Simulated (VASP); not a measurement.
# CdTe (F-43m) in VASP: a series of runs

The runs below take CdTe through single point, relaxation of cell and atoms, with PBE.

All numbers are computed with VASP 6.6.1; they aren't measurements. Logs are shortened: lines on timing, memory, paths and dates and some standing lists are left out, and cuts for length are marked.

## (1) The cell of the first run

Symmetry: F-43m, No. 216, cubic system. Conventional cell: a = 6.619 Å, b = 6.619 Å, c = 6.619 Å, α = 90.00°, β = 90.00°, γ = 90.00°. Within 3.8 Å of Cd (site symmetry -43m) lie 4 Te at 2.87 Å. Within 3.8 Å of Te (site symmetry -43m) lie 4 Cd at 2.87 Å.

## (2) Single point, PBE

INCAR reads:

```
  PREC = Accurate
  ENCUT = 500
  EDIFF = 1E-6
  ISMEAR = 0
  SIGMA = 0.02
  LREAL = F
  LASPH = T
  NELM = 120
  ALGO = Normal
  ISIF = 2
  LWAVE = F
  LCHARG = F
  GGA = PE
  NBANDS = 16
  GGA_COMPAT = F
```

KPOINTS reads:

```
regular mesh
0
Gamma
  8 8 8
```

POSCAR reads:

```
CdTe
1.0
    0.0000000000      3.3092551076      3.3092551076
    3.3092551076      0.0000000000      3.3092551076
    3.3092551076      3.3092551076      0.0000000000
Cd Te
1 1
Direct
    0.0000000000      0.0000000000      0.0000000000
    0.2500000000      0.2500000000      0.2500000000
```

Potentials or basis: VASP PAW PBE potentials, release 64 (Cd, Te).

Run with:

```console
> cat potpaw_PBE.64/Cd/POTCAR potpaw_PBE.64/Te/POTCAR > POTCAR
> mpirun -np 1 vasp_std > vasp.out
```

OUTCAR:

```text
PREC = Accurate
   ENCUT = 500
   EDIFF = 1E-6
   ISMEAR = 0
   LREAL = F
   LASPH = T
   NELM = 120
   ISIF = 2
   GGA = PE

 ion  position               nearest neighbor table
   1  0.000  0.000  0.000-   2 2.87   2 2.87   2 2.87   2 2.87
   2  0.250  0.250  0.250-   1 2.87   1 2.87   1 2.87   1 2.87

  LATTYP: Found a face centered cubic cell.
 ALAT       =     6.6185102152

  Lattice vectors:

 A1 = (   0.0000000000,   3.3092551076,   3.3092551076)
 A2 = (   3.3092551076,   0.0000000000,   3.3092551076)
 A3 = (   3.3092551076,   3.3092551076,   0.0000000000)

Analysis of symmetry for initial positions (statically):
=====================================================================
 Subroutine PRICEL returns:
 Original cell was already a primitive cell.

 Routine SETGRP: Setting up the symmetry group for a
 face centered cubic supercell.

 Subroutine GETGRP returns: Found 24 space group operations
 (whereof 24 operations were pure point group operations)
 out of a pool of 48 trial point group operations.

The static configuration has the point symmetry T_d .

Analysis of symmetry for dynamics (positions and initial velocities):
=====================================================================
 Subroutine PRICEL returns:
 Original cell was already a primitive cell.

 Routine SETGRP: Setting up the symmetry group for a
 face centered cubic supercell.

 Subroutine GETGRP returns: Found 24 space group operations
 (whereof 24 operations were pure point group operations)
 out of a pool of 48 trial point group operations.

The dynamic configuration has the point symmetry T_d .

 Subroutine INISYM returns: Found 24 space group operations
 (whereof 24 operations are pure point group operations),
 and found     1 'primitive' translations

----------------------------------------------------------------------------------------

                                     Primitive cell

  volume of cell :      72.4804

  direct lattice vectors                    reciprocal lattice vectors
     0.000000000  3.309255108  3.309255108    -0.151091404  0.151091404  0.151091404
     3.309255108  0.000000000  3.309255108     0.151091404 -0.151091404  0.151091404
     3.309255108  3.309255108  0.000000000     0.151091404  0.151091404 -0.151091404

  length of vectors
     4.679993455  4.679993455  4.679993455     0.261697988  0.261697988  0.261697988

  position of ions in fractional coordinates (direct lattice)
     0.000000000  0.000000000  0.000000000
     0.250000000  0.250000000  0.250000000

  ion indices of the primitive-cell ions
   primitive index   ion index
                 1           1
                 2           2

----------------------------------------------------------------------------------------

 KPOINTS: regular mesh

Automatic generation of k-mesh.
 Grid dimensions read from file:
 generate k-points for:    8    8    8

 Generating k-lattice:

  Cartesian coordinates                     Fractional coordinates (reciprocal lattice)
    -0.018886425  0.018886425  0.018886425     0.125000000  0.000000000  0.000000000
     0.018886425 -0.018886425  0.018886425     0.000000000  0.125000000  0.000000000
     0.018886425  0.018886425 -0.018886425     0.000000000  0.000000000  0.125000000

  Length of vectors
     0.032712249  0.032712249  0.032712249

  Shift w.r.t. Gamma in fractional coordinates (k-lattice)
     0.000000000  0.000000000  0.000000000

 Subroutine IBZKPT returns following result:
 ===========================================

 Found     29 irreducible k-points:

 Following reciprocal coordinates:
            Coordinates               Weight
  0.000000  0.000000  0.000000      1.000000
  0.125000  0.000000  0.000000      8.000000
  0.250000  0.000000  0.000000      8.000000
  0.375000  0.000000  0.000000      8.000000
  0.500000  0.000000  0.000000      4.000000
  0.125000  0.125000  0.000000      6.000000
[... 16 lines left out ...]
  0.500000  0.250000  0.125000     48.000000
 -0.375000  0.250000  0.125000     24.000000
 [... further k-points ...]
   k-points           NKPTS =     29   k-points in BZ     NKDIM =     29   number of bands    NBANDS=     16
   number of dos      NEDOS =    301   number of ions     NIONS =      2
   total plane-waves  NPLWV =  46656
   dimension x,y,z NGX =    36 NGY =   36 NGZ =   36
   dimension x,y,z NGXF=    72 NGYF=   72 NGZF=   72
   ions per type =               1   1
   NGX,Y,Z   is equivalent  to a cutoff of  12.79, 12.79, 12.79 a.u.
   NGXF,Y,Z  is equivalent  to a cutoff of  25.58, 25.58, 25.58 a.u.
 SYSTEM =  unknown system
   PREC   = accura    normal or accurate (medium, high low for compatibility)
   ISTART =      0    job   : 0-new  1-cont  2-samecut
   ICHARG =      2    charge: 1-file 2-atom 10-const
   ISPIN  =      1    spin polarized calculation?
   LNONCOLLINEAR =      F non collinear calculations
   LSORBIT =      F    spin-orbit coupling
   LASPH  =      T    aspherical Exc in radial PAW
   ENCUT  =  500.0 eV  36.75 Ry    6.06 a.u.   8.53  8.53  8.53*2*pi/ulx,y,z
   NELM   =    120;   NELMIN=  2; NELMDL= -5     # of ELM steps
   EDIFF  = 0.1E-05   stopping-criterion for ELM
   LREAL  =      F    real-space projection
   EDIFFG = 0.1E-04   stopping-criterion for IOM
   NSW    =      0    number of steps for IOM
   IBRION =     -1    ionic relax: 0-MD 1-quasi-New 2-CG
   NFREE  =      0    steps in history (QN), initial steepest desc. (CG)
   ISIF   =      2    stress and relaxation
   ISYM   =      2    0-nonsym 1-usesym 2-fastsym
   POTIM  = 0.5000    time-step for ionic-motion
   TEBEG  =    0.0;   TEEND  =   0.0 temperature during run
   PSTRESS=    0.0 pullay stress
   NELECT =      18.0000    total number of electrons
   NUPDOWN=      -1.0000    fix difference up-down
   EMIN   =  10.00;   EMAX   =-10.00  energy-range for DOS
   EFERMI =   0.00;   METHOD = LEGACY
   ISMEAR =     0;   SIGMA  =   0.02  broadening in eV -4-tet -1-fermi 0-gaus
   EFERMI_NEDOS =   21; number of points for ismear=-14 and -15
   IALGO  =     38    algorithm
   IMIX   =      4    mixing-type and parameters
     AMIX     =   0.40;   BMIX     =  1.00
     AMIX_MAG =   1.60;   BMIX_MAG =  1.00
  volume/ion in A,a.u.               =      36.24       244.56
  Fermi-wavevector in a.u.,A,eV,Ry     =   1.029024  1.944573 14.407073  1.058890
  Thomas-Fermi vector in A             =   2.163050
   LORBIT       =      0    0 simple, 1 ext, 2 COOP (PROOUT), +10 PAW based schemes
   GGA     = PE    functional components
   LHFCALC =     F    Hartree Fock is set to
   AEXX    =    0.0000 exact exchange contribution
   IVDW    =     0    specifies the selected vdW correction
   LEPSILON=     F    determine dielectric tensor
   LRPA    =     F    only Hartree local field effects (RPA)
 non-spin polarized calculation
 Gauss-broadening in eV      SIGMA  =   0.02
  energy-cutoff  :      500.00
  volume of cell :       72.48
 maximum number of plane-waves:      1862
 NGX is ok and might be reduce to    36

 number of electron      18.0000006 magnetization

 Free energy of the ion-electron system (eV)
  ---------------------------------------------------
  ext. energy  EPLUGINS =         0.00000000
  ---------------------------------------------------
  free energy    TOTEN  =        -4.81204105 eV

  energy without entropy =       -4.81204105  energy(sigma->0) =       -4.81204105

 E-fermi :   1.8997     XC(G=0):  -8.3086

 val. band max:        1.7958712623   @ k =   0.0000   0.0000   0.0000
 cond. band min:       2.3783203243   @ k =   0.0000   0.0000   0.0000
 fundamental gap:      0.5824490619
 Fermi energy:         1.8997200839

 k-point     1 :       0.0000    0.0000    0.0000
  band No.  band energies     occupation
      1      -9.0374      2.00000
      2      -6.2930      2.00000
      3      -6.2930      2.00000
      4      -6.2930      2.00000
      5      -6.0763      2.00000
      6      -6.0763      2.00000
[... 8 lines left out ...]
     15      11.0424      0.00000
     16      11.0424      0.00000

 k-point     2 :       0.1250    0.0000    0.0000
  band No.  band energies     occupation
      1      -8.9872      2.00000
      2      -6.2838      2.00000
      3      -6.2838      2.00000
      4      -6.2505      2.00000
      5      -6.0770      2.00000
      6      -6.0770      2.00000
[... 8 lines left out ...]
     15      10.4008      0.00000
     16      10.4008      0.00000

 k-point     3 :       0.2500    0.0000    0.0000
  band No.  band energies     occupation
      1      -8.8660      2.00000
      2      -6.2634      2.00000
      3      -6.2634      2.00000
      4      -6.1132      2.00000
      5      -6.0764      2.00000
      6      -6.0764      2.00000
[... 8 lines left out ...]
     15      10.2008      0.00000
     16      10.2008      0.00000

 k-point     4 :       0.3750    0.0000    0.0000
  band No.  band energies     occupation
      1      -8.7463      2.00000
      2      -6.2463      2.00000
      3      -6.2463      2.00000
      4      -6.0720      2.00000
      5      -6.0720      2.00000
      6      -5.8993      2.00000
[... 8 lines left out ...]
     15      10.9449      0.00000
     16      10.9449      0.00000
[... 324 lines left out ...]
 k-point    22 :       0.3750    0.2500    0.1250
  band No.  band energies     occupation
      1      -8.7776      2.00000
      2      -6.2399      2.00000
      3      -6.2301      2.00000
      4      -6.1107      2.00000
      5      -6.0678      2.00000
      6      -5.9901      2.00000
[... 8 lines left out ...]
     15      11.4525      0.00000
     16      12.0462      0.00000

 k-point    23 :       0.5000    0.2500    0.1250
  band No.  band energies     occupation
      1      -8.6841      2.00000
      2      -6.2236      2.00000
      3      -6.2152      2.00000
      4      -6.0973      2.00000
      5      -6.0678      2.00000
      6      -5.8006      2.00000
[... 8 lines left out ...]
     15      11.6100      0.00000
     16      12.3621      0.00000

 k-point    24 :      -0.3750    0.2500    0.1250
  band No.  band energies     occupation
      1      -8.6463      2.00000
      2      -6.2191      2.00000
      3      -6.2093      2.00000
      4      -6.0882      2.00000
      5      -6.0712      2.00000
      6      -5.6920      2.00000
[... 8 lines left out ...]
     15      11.8050      0.00000
     16      12.2374      0.00000

 [... further k-points ...]
[... 5 lines left out ...]
  --------------------------------------------------------------------------------------
  -------------------------------------------------------------------------------------
  Total        0.0491476      0.0491476      0.0491476      0.0000000      0.0000000     -0.0000000
  in kB        1.0864066      1.0864066      1.0864066      0.0000000      0.0000000     -0.0000000
  external PRESSURE =       1.0864066 kB  Pullay stress =       0.0000000 kB

 VOLUME and BASIS-vectors are now :
 -----------------------------------------------------------------------------
  energy-cutoff  :      500.00
  volume of cell :       72.48
      direct lattice vectors                 reciprocal lattice vectors
     0.000000000  3.309255108  3.309255108    -0.151091404  0.151091404  0.151091404
     3.309255108  0.000000000  3.309255108     0.151091404 -0.151091404  0.151091404
     3.309255108  3.309255108  0.000000000     0.151091404  0.151091404 -0.151091404

 POSITION                                       TOTAL-FORCE (eV/Angst)
 -----------------------------------------------------------------------------------
      0.00000      0.00000      0.00000        -0.000000     -0.000000     -0.000000
      1.65463      1.65463      1.65463         0.000000      0.000000      0.000000
 -----------------------------------------------------------------------------------
    total drift:                               -0.000000     -0.000000     -0.000000

  FREE ENERGIE OF THE ION-ELECTRON SYSTEM (eV)
  ---------------------------------------------------
  free  energy   TOTEN  =        -4.8120410518 eV

  energy  without entropy=       -4.8120410518  energy(sigma->0) =       -4.81204105
```

Run time: 37 s. Hardware: 1 thread of AMD EPYC (Zen 3), shared host; peak memory 0.18 GiB.

Results:

```
Free energy            : -4.8120 eV
Pressure               : 0.1 GPa
Band gap on the k mesh : 0.58 eV
```

Caveat: semilocal functionals underestimate gaps, and a narrow one can read as zero; spin-orbit coupling is left out, which moves the levels of the heavy elements.

[end of part 1 of 2]
